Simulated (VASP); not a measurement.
# Cl2 in VASP: single point with PBEsol

Aim: the single point of Cl2 with PBEsol.

Program: VASP 6.6.1. These are calculated values, not measurements. Logs are shortened: lines on timing, memory, paths and dates and some standing lists are left out, and cuts for length are marked.

**1. The cell of the first run**

The cell holds a cluster in a box, 2 atoms: a = 10.000 Å, b = 10.500 Å, c = 11.000 Å, α = 90.00°, β = 90.00°, γ = 90.00°.

**2. Single point, PBEsol**

The input, INCAR:

```
ALGO = Normal
EDIFF = 1E-6
ENCUT = 500
GGA = PS
GGA_COMPAT = F
ISIF = 2
ISMEAR = 0
LASPH = T
LCHARG = F
LREAL = F
LWAVE = F
NBANDS = 14
NELM = 120
PREC = Accurate
SIGMA = 0.01
```

The input, KPOINTS:

```
k-points
0
Gamma
  1 1 1
```

The input, POSCAR:

```
Cl
1.0
   10.0000000000      0.0000000000      0.0000000000
    0.0000000000     10.5000000000      0.0000000000
    0.0000000000      0.0000000000     11.0000000000
Cl
2
Direct
    0.5000000000      0.5000000000      0.4096093284
    0.5000000000      0.5000000000      0.5903906716
```

Potentials or basis: VASP PAW PBE potentials, release 64 (Cl).

Started as:

```
cat potpaw_PBE.64/Cl/POTCAR > POTCAR
mpirun -np 1 vasp_gam > vasp.out
```

OUTCAR:

```text
EDIFF = 1E-6
   ENCUT = 500
   GGA = PS
   ISIF = 2
   ISMEAR = 0
   LASPH = T
   LREAL = F
   NELM = 120
   PREC = Accurate

 ion  position               nearest neighbor table
   1  0.500  0.500  0.410-   2 1.99
   2  0.500  0.500  0.590-   1 1.99

  LATTYP: Found a simple orthorhombic cell.
 ALAT       =    10.0000000000
 B/A-ratio  =     1.0500000000
 C/A-ratio  =     1.1000000000

  Lattice vectors:

 A1 = (  10.0000000000,   0.0000000000,   0.0000000000)
 A2 = (   0.0000000000,  10.5000000000,   0.0000000000)
 A3 = (   0.0000000000,   0.0000000000,  11.0000000000)

Analysis of symmetry for initial positions (statically):
=====================================================================
 Subroutine PRICEL returns:
 Original cell was already a primitive cell.

 Routine SETGRP: Setting up the symmetry group for a
 simple orthorhombic supercell.

 Subroutine GETGRP returns: Found  8 space group operations
 (whereof  8 operations were pure point group operations)
 out of a pool of  8 trial point group operations.

The static configuration has the point symmetry D_2h.

Analysis of symmetry for dynamics (positions and initial velocities):
=====================================================================
 Subroutine PRICEL returns:
 Original cell was already a primitive cell.

 Routine SETGRP: Setting up the symmetry group for a
 simple orthorhombic supercell.

 Subroutine GETGRP returns: Found  8 space group operations
 (whereof  8 operations were pure point group operations)
 out of a pool of  8 trial point group operations.

The dynamic configuration has the point symmetry D_2h.

 Subroutine INISYM returns: Found  8 space group operations
 (whereof  8 operations are pure point group operations),
 and found     1 'primitive' translations

----------------------------------------------------------------------------------------

                                     Primitive cell

  volume of cell :    1155.0000

  direct lattice vectors                    reciprocal lattice vectors
    10.000000000  0.000000000  0.000000000     0.100000000  0.000000000  0.000000000
     0.000000000 10.500000000  0.000000000     0.000000000  0.095238095  0.000000000
     0.000000000  0.000000000 11.000000000     0.000000000  0.000000000  0.090909091

  length of vectors
    10.000000000 10.500000000 11.000000000     0.100000000  0.095238095  0.090909091

  position of ions in fractional coordinates (direct lattice)
     0.500000000  0.500000000  0.409609328
     0.500000000  0.500000000  0.590390672

  ion indices of the primitive-cell ions
   primitive index   ion index
                 1           1
                 2           2

----------------------------------------------------------------------------------------

 KPOINTS: k-points

Automatic generation of k-mesh.
 Grid dimensions read from file:
 generate k-points for:    1    1    1

 Generating k-lattice:

  Cartesian coordinates                     Fractional coordinates (reciprocal lattice)
     0.100000000  0.000000000  0.000000000     1.000000000  0.000000000  0.000000000
     0.000000000  0.095238095  0.000000000     0.000000000  1.000000000  0.000000000
     0.000000000  0.000000000  0.090909091     0.000000000  0.000000000  1.000000000

  Length of vectors
     0.100000000  0.095238095  0.090909091

  Shift w.r.t. Gamma in fractional coordinates (k-lattice)
     0.000000000  0.000000000  0.000000000

 Subroutine IBZKPT returns following result:
 ===========================================

 Found      1 irreducible k-points:

 Following reciprocal coordinates:
            Coordinates               Weight
  0.000000  0.000000  0.000000      1.000000
   k-points           NKPTS =      1   k-points in BZ     NKDIM =      1   number of bands    NBANDS=     14
   number of dos      NEDOS =    301   number of ions     NIONS =      2
   total plane-waves  NPLWV = 512000
   dimension x,y,z NGX =    80 NGY =   80 NGZ =   80
   dimension x,y,z NGXF=   160 NGYF=  160 NGZF=  160
   ions per type =               2
   NGX,Y,Z   is equivalent  to a cutoff of  13.30, 12.67, 12.09 a.u.
   NGXF,Y,Z  is equivalent  to a cutoff of  26.60, 25.33, 24.18 a.u.
 SYSTEM =  unknown system
   PREC   = accura    normal or accurate (medium, high low for compatibility)
   ISTART =      0    job   : 0-new  1-cont  2-samecut
   ICHARG =      2    charge: 1-file 2-atom 10-const
   ISPIN  =      1    spin polarized calculation?
   LNONCOLLINEAR =      F non collinear calculations
   LSORBIT =      F    spin-orbit coupling
   LASPH  =      T    aspherical Exc in radial PAW
   ENCUT  =  500.0 eV  36.75 Ry    6.06 a.u.  18.23 19.14 20.06*2*pi/ulx,y,z
   NELM   =    120;   NELMIN=  2; NELMDL= -5     # of ELM steps
   EDIFF  = 0.1E-05   stopping-criterion for ELM
   LREAL  =      F    real-space projection
   EDIFFG = 0.1E-04   stopping-criterion for IOM
   NSW    =      0    number of steps for IOM
   IBRION =     -1    ionic relax: 0-MD 1-quasi-New 2-CG
   NFREE  =      0    steps in history (QN), initial steepest desc. (CG)
   ISIF   =      2    stress and relaxation
   ISYM   =      2    0-nonsym 1-usesym 2-fastsym
   POTIM  = 0.5000    time-step for ionic-motion
   TEBEG  =    0.0;   TEEND  =   0.0 temperature during run
   PSTRESS=    0.0 pullay stress
   NELECT =      14.0000    total number of electrons
   NUPDOWN=      -1.0000    fix difference up-down
   EMIN   =  10.00;   EMAX   =-10.00  energy-range for DOS
   EFERMI =   0.00;   METHOD = LEGACY
   ISMEAR =     0;   SIGMA  =   0.01  broadening in eV -4-tet -1-fermi 0-gaus
   EFERMI_NEDOS =   21; number of points for ismear=-14 and -15
   IALGO  =     38    algorithm
   IMIX   =      4    mixing-type and parameters
     AMIX     =   0.40;   BMIX     =  1.00
     AMIX_MAG =   1.60;   BMIX_MAG =  1.00
  volume/ion in A,a.u.               =     577.50      3897.16
  Fermi-wavevector in a.u.,A,eV,Ry     =   0.376060  0.710650  1.924149  0.141421
  Thomas-Fermi vector in A             =   1.307622
   LORBIT       =      0    0 simple, 1 ext, 2 COOP (PROOUT), +10 PAW based schemes
   GGA     = PS    functional components
   LHFCALC =     F    Hartree Fock is set to
   AEXX    =    0.0000 exact exchange contribution
   IVDW    =     0    specifies the selected vdW correction
   LEPSILON=     F    determine dielectric tensor
   LRPA    =     F    only Hartree local field effects (RPA)
 non-spin polarized calculation
 Gauss-broadening in eV      SIGMA  =   0.01
  energy-cutoff  :      500.00
  volume of cell :     1155.00
 maximum number of plane-waves:     14650
 NGX is ok and might be reduce to    80

 number of electron      13.9999995 magnetization

 Free energy of the ion-electron system (eV)
  ---------------------------------------------------
  ext. energy  EPLUGINS =         0.00000000
  ---------------------------------------------------
  free energy    TOTEN  =        -3.84326817 eV

  energy without entropy =       -3.84326817  energy(sigma->0) =       -3.84326817

 E-fermi :  -6.8833     XC(G=0):  -0.8032

 val. band max:       -6.9357088871   @ k =   0.0000   0.0000   0.0000
 cond. band min:      -3.8712216411   @ k =   0.0000   0.0000   0.0000
 fundamental gap:      3.0644872460
 Fermi energy:        -6.8833475319

 k-point     1 :       0.0000    0.0000    0.0000
  band No.  band energies     occupation
      1     -23.2222      2.00000
      2     -18.8968      2.00000
      3     -11.6592      2.00000
      4      -9.6509      2.00000
      5      -9.6508      2.00000
      6      -6.9357      2.00000
      7      -6.9357      2.00000
      8      -3.8712      0.00000
      9      -0.2577      0.00000
     10       0.9357      0.00000
     11       1.0415      0.00000
     12       1.1421      0.00000
     13       1.2615      0.00000
     14       1.2799      0.00000

------------------------ aborting loop because EDIFF is reached ----------------------------------------

  FORCE on cell =-STRESS in cart. coord.  units (eV):
  Direction    XX          YY          ZZ          XY          YZ          ZX
  --------------------------------------------------------------------------------------
  -------------------------------------------------------------------------------------
  Total       -0.0249778     -0.0263595     -0.3545288      0.0000000      0.0000000      0.0000000
  in kB       -0.0346484     -0.0365650     -0.4917904      0.0000000      0.0000000      0.0000000
  external PRESSURE =      -0.1876680 kB  Pullay stress =       0.0000000 kB

 VOLUME and BASIS-vectors are now :
 -----------------------------------------------------------------------------
  energy-cutoff  :      500.00
  volume of cell :     1155.00
      direct lattice vectors                 reciprocal lattice vectors
    10.000000000  0.000000000  0.000000000     0.100000000  0.000000000  0.000000000
     0.000000000 10.500000000  0.000000000     0.000000000  0.095238095  0.000000000
     0.000000000  0.000000000 11.000000000     0.000000000  0.000000000  0.090909091

 POSITION                                       TOTAL-FORCE (eV/Angst)
 -----------------------------------------------------------------------------------
      5.00000      5.25000      4.50570         0.000000      0.000000      0.165093
      5.00000      5.25000      6.49430         0.000000     -0.000000     -0.165093
 -----------------------------------------------------------------------------------
    total drift:                                0.000000      0.000000     -0.000000

  FREE ENERGIE OF THE ION-ELECTRON SYSTEM (eV)
  ---------------------------------------------------
  free  energy   TOTEN  =        -3.8432681731 eV

  energy  without entropy=       -3.8432681731  energy(sigma->0) =       -3.84326817
```

Run time: 2.6 min. Hardware: 1 thread of Intel Xeon 8259CL, shared host; peak memory 0.83 GiB.

Results:

```
Free energy   : -3.8433 eV
Largest force : 0.165 eV/Å
```

Forces on the atoms (eV/Å):
```
Cl   0.000  0.000  0.165
Cl   0.000  0.000 -0.165
```

Levels at points of the mesh, in eV from the Fermi level:
| k point | band 3 | band 4 | band 5 | band 6 | band 7 | band 8 | band 9 | band 10 | band 11 | band 12 |
| --- | --- | --- | --- | --- | --- | --- | --- | --- | --- | --- |
| (0.00, 0.00, 0.00) | -4.78 | -2.77 | -2.77 | -0.05 | -0.05 | 3.01 | 6.63 | 7.82 | 7.92 | 8.03 |

Caveat: the PAW data sets were made with another functional, which shifts forces and pressure a little.
